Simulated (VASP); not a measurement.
Input of a VASP 6.6.1 run:

File INCAR:

```
SYSTEM = WSe2
PREC = Accurate
ENCUT = 520
EDIFF = 1E-6
ISMEAR = 0
SIGMA = 0.05
LREAL = .False.
LASPH = .True.
NELM = 80
ALGO = Normal
ISIF = 2
LWAVE = .False.
LCHARG = .True.
GGA = PS
IVDW = 12
LELF = .True.
LVHAR = .True.
NBANDS = 20
```

KPOINTS

```
Automatic mesh
0
Gamma
  12 12 2
  0 0 0
```

Contents of POSCAR:

```
WSe2
1.0
    3.3179375931      0.1244226598      0.0000000000
   -1.5512156124      2.8112069139      0.0000000000
    0.0000000000      0.0000000000     16.6581424200
W Se
1 2
Direct
    0.0000000000      0.0000000000      0.0000000000
    0.3333333333      0.6666666667      0.0997865200
    0.3333333333      0.6666666667      0.9002134800
```

Potentials or basis: VASP PAW PBE potentials, release 64 (W_sv, Se).

Run with:

```console
$ cat potpaw_PBE.64/W_sv/POTCAR potpaw_PBE.64/Se/POTCAR > POTCAR
$ mpirun -np 1 vasp_std > vasp.out
```

(1) Estimate the dispersion energy per atom.

(2) What does it give for the largest force?

Answers

(1) -0.281 eV.

(2) 0.540 eV/Å.

Caveat: the cell differs from its parent crystal (strain +0.0750 x Voigt [0, 0, 0, 0, 0, 1]); there is no dipole correction, which matters where the two faces differ; the PAW data sets were made with another functional, which shifts forces and pressure a little.

Timing: the PBEsol+D3(BJ) single point behind this (3 atoms in its input) took 18 min (wall time) on one MPI rank of Intel Xeon 8259CL. The host was shared, so the time is rough.
